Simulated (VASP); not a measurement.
# EuSc (Pm-3m) in VASP: single point with PBE

Aim: the single point of EuSc with PBE.

All numbers are computed with VASP 6.6.1; they aren't measurements. Logs are shortened: lines on timing, memory, paths and dates and some standing lists are left out, and cuts for length are marked.

### 1 The cell of the first run

The structure is cubic, space group Pm-3m (No. 221). Conventional cell: a = 3.945 Å, b = 3.945 Å, c = 3.945 Å, α = 90.00°, β = 90.00°, γ = 90.00°. Eu (site symmetry m-3m) has 8 Sc at 3.42 Å and 6 Eu at 3.94 Å within 4.5 Å. Sc (site symmetry m-3m) has 8 Eu at 3.42 Å and 6 Sc at 3.94 Å within 4.5 Å.

### 2 Single point, PBE, collinear spin, ferromagnetic start

File INCAR:

```
SYSTEM = EuSc
ALGO = Normal ; EDIFF = 1E-6
ENCUT = 520 ; GGA = PE
ISIF = 2 ; ISMEAR = 0
ISPIN = 2 ; LASPH = .TRUE.
LCHARG = .FALSE. ; LMAXMIX = 6
LORBIT = 11 ; LREAL = .FALSE.
LWAVE = .FALSE. ; MAGMOM = 7.44 0.13
NBANDS = 25 ; NELM = 150
PREC = Accurate ; SIGMA = 0.1
```

File KPOINTS:

```
k-points
0
G
  14 14 14
  0 0 0
```

File POSCAR:

```
EuSc
1.0
    3.9449012315      0.0000000000      0.0000000000
    0.0000000000      3.9449012315      0.0000000000
    0.0000000000      0.0000000000      3.9449012315
Eu Sc
1 1
Direct
    0.0000000000      0.0000000000      0.0000000000
    0.5000000000      0.5000000000      0.5000000000
```

Potentials or basis: VASP PAW PBE potentials, release 64 (Eu, Sc_sv).

On the command line:

```console
$ cat potpaw_PBE.64/Eu/POTCAR potpaw_PBE.64/Sc_sv/POTCAR > POTCAR
$ mpirun -np 1 vasp_std > vasp.out
```

OUTCAR:

```text
SYSTEM = EuSc
   EDIFF = 1E-6
   ENCUT = 520
   GGA = PE
   ISIF = 2
   ISMEAR = 0
   ISPIN = 2
   LASPH = .TRUE.
   LORBIT = 11
   LREAL = .FALSE.
   NELM = 150
   PREC = Accurate

 ion  position               nearest neighbor table
   1  0.000  0.000  0.000-   2 3.42   2 3.42   2 3.42   2 3.42   2 3.42   2 3.42   2 3.42   2 3.42

   2  0.500  0.500  0.500-   1 3.42   1 3.42   1 3.42   1 3.42   1 3.42   1 3.42   1 3.42   1 3.42

  LATTYP: Found a simple cubic cell.
 ALAT       =     3.9449012315

  Lattice vectors:

 A1 = (   3.9449012315,   0.0000000000,   0.0000000000)
 A2 = (   0.0000000000,   3.9449012315,   0.0000000000)
 A3 = (   0.0000000000,   0.0000000000,   3.9449012315)

Analysis of symmetry for initial positions (statically):
=====================================================================
 Subroutine PRICEL returns:
 Original cell was already a primitive cell.

 Routine SETGRP: Setting up the symmetry group for a
 simple cubic supercell.

 Subroutine GETGRP returns: Found 48 space group operations
 (whereof 48 operations were pure point group operations)
 out of a pool of 48 trial point group operations.

The static configuration has the point symmetry O_h .

Analysis of symmetry for dynamics (positions and initial velocities):
=====================================================================
 Subroutine PRICEL returns:
 Original cell was already a primitive cell.

 Routine SETGRP: Setting up the symmetry group for a
 simple cubic supercell.

 Subroutine GETGRP returns: Found 48 space group operations
 (whereof 48 operations were pure point group operations)
 out of a pool of 48 trial point group operations.

The dynamic configuration has the point symmetry O_h .

Analysis of structural, dynamic, and magnetic symmetry:
=====================================================================
 Subroutine PRICEL returns:
 Original cell was already a primitive cell.

 Routine SETGRP: Setting up the symmetry group for a
 simple cubic supercell.

 Subroutine GETGRP returns: Found 48 space group operations
 (whereof 48 operations were pure point group operations)
 out of a pool of 48 trial point group operations.

The overall configuration has the point symmetry O_h .

 Subroutine INISYM returns: Found 48 space group operations
 (whereof 48 operations are pure point group operations),
[... 116 lines left out ...]
     AMIX_MAG =   1.60;   BMIX_MAG =  1.00
  volume/ion in A,a.u.               =      30.70       207.15
  Fermi-wavevector in a.u.,A,eV,Ry     =   1.260157  2.381352 21.605998  1.587996
  Thomas-Fermi vector in A             =   2.393681
   LORBIT       =     11    0 simple, 1 ext, 2 COOP (PROOUT), +10 PAW based schemes
   GGA     = PE    functional components
   LHFCALC =     F    Hartree Fock is set to
   AEXX    =    0.0000 exact exchange contribution
   IVDW    =     0    specifies the selected vdW correction
   LEPSILON=     F    determine dielectric tensor
   LRPA    =     F    only Hartree local field effects (RPA)
 spin polarized calculation
 Gauss-broadening in eV      SIGMA  =   0.10
  energy-cutoff  :      520.00
  volume of cell :       61.39
 maximum number of plane-waves:      1675
 NGX is ok and might be reduce to    30
   NGX = 15   NGY = 15   NGZ = 15

 number of electron      27.9999995 magnetization       7.1822317

 Free energy of the ion-electron system (eV)
  ---------------------------------------------------
  ext. energy  EPLUGINS =         0.00000000
  ---------------------------------------------------
  free energy    TOTEN  =       -17.33153415 eV

  energy without entropy =      -17.31144962  energy(sigma->0) =      -17.32149189

 E-fermi :   3.0618     XC(G=0):  -9.6203

 val. band max:        3.0613967180   @ k =   0.3571   0.2143   0.0000
 cond. band min:       3.0636981918   @ k =   0.5000   0.3571   0.2857
 fundamental gap:      0.0023014739
 Fermi energy:         3.0617749956

 spin component 1

 k-point     1 :       0.0000    0.0000    0.0000
  band No.  band energies     occupation
      1     -47.0266      1.00000
      2     -38.2469      1.00000
      3     -25.6349      1.00000
      4     -25.6349      1.00000
      5     -25.6349      1.00000
      6     -16.8805      1.00000
[... 661 lines left out ...]
     24       5.9994      0.00000
     25       6.3909      0.00000

 [... further k-points ...]

 spin component 2

 k-point     1 :       0.0000    0.0000    0.0000
  band No.  band energies     occupation
      1     -46.9819      1.00000
      2     -35.1892      1.00000
      3     -25.5898      1.00000
      4     -25.5898      1.00000
      5     -25.5898      1.00000
      6     -14.6486      1.00000
[... 661 lines left out ...]
     24       7.5592      0.00000
     25       7.6560      0.00000

 [... further k-points ...]

------------------------ aborting loop because EDIFF is reached ----------------------------------------

  FORCE on cell =-STRESS in cart. coord.  units (eV):
  Direction    XX          YY          ZZ          XY          YZ          ZX
  --------------------------------------------------------------------------------------
  -------------------------------------------------------------------------------------
  Total       -0.0241880     -0.0241880     -0.0241880      0.0000000     -0.0000000      0.0000000
  in kB       -0.6312507     -0.6312507     -0.6312507      0.0000000     -0.0000000      0.0000000
  external PRESSURE =      -0.6312507 kB  Pullay stress =       0.0000000 kB

 VOLUME and BASIS-vectors are now :
 -----------------------------------------------------------------------------
  energy-cutoff  :      520.00
  volume of cell :       61.39
      direct lattice vectors                 reciprocal lattice vectors
     3.944901231  0.000000000  0.000000000     0.253491771  0.000000000  0.000000000
     0.000000000  3.944901231  0.000000000     0.000000000  0.253491771  0.000000000
     0.000000000  0.000000000  3.944901231     0.000000000  0.000000000  0.253491771

 POSITION                                       TOTAL-FORCE (eV/Angst)
 -----------------------------------------------------------------------------------
      0.00000      0.00000      0.00000         0.000000      0.000000      0.000000
      1.97245      1.97245      1.97245         0.000000      0.000000      0.000000
 -----------------------------------------------------------------------------------
    total drift:                                0.000000      0.000000      0.000000

  FREE ENERGIE OF THE ION-ELECTRON SYSTEM (eV)
  ---------------------------------------------------
  free  energy   TOTEN  =       -17.3315341545 eV

  energy  without entropy=      -17.3114496158  energy(sigma->0) =      -17.32149189

 total charge

# of ion       s       p       d       f       tot
--------------------------------------------------
    1        2.087   5.694   0.432   6.535  14.748
    2        2.283   6.067   0.954   0.000   9.304
--------------------------------------------------
tot          4.370  11.761   1.386   6.535  24.052

 magnetization (x)

# of ion       s       p       d       f       tot
--------------------------------------------------
    1       -0.002  -0.096   0.128   6.522   6.551
    2       -0.004   0.022   0.045   0.000   0.063
--------------------------------------------------
tot         -0.006  -0.074   0.173   6.522   6.615
```

stdout:

```text
POSCAR found type information on POSCAR EuSc
 POSCAR found :  2 types and       2 ions
 scaLAPACK will be used
 LDA part: xc-table for (Slater+PW92), standard interpolation
 POSCAR, INCAR and KPOINTS ok, starting setup
 FFT: planning ... GRIDC
 FFT: planning ... GRID_SOFT
 FFT: planning ... GRID
 WAVECAR not read
 entering main loop
```

It took 6.5 min on 1 thread of AMD EPYC 9R45 (Zen 5), shared host; peak memory 0.41 GiB.

Results:

```
Free energy                                           : -17.3315 eV
Pressure                                              : -0.1 GPa
Net moment                                            : 7.18 μB per cell
Site moments                                          : Eu +6.55; Sc +0.06 μB
Valence electrons inside the program's atomic spheres : Eu 14.75; Sc 9.30
```

Caveat: spin-orbit coupling is left out, which moves the levels of the heavy elements; without U or exact exchange the f levels are misplaced, which can close gaps and shift moments and volumes.
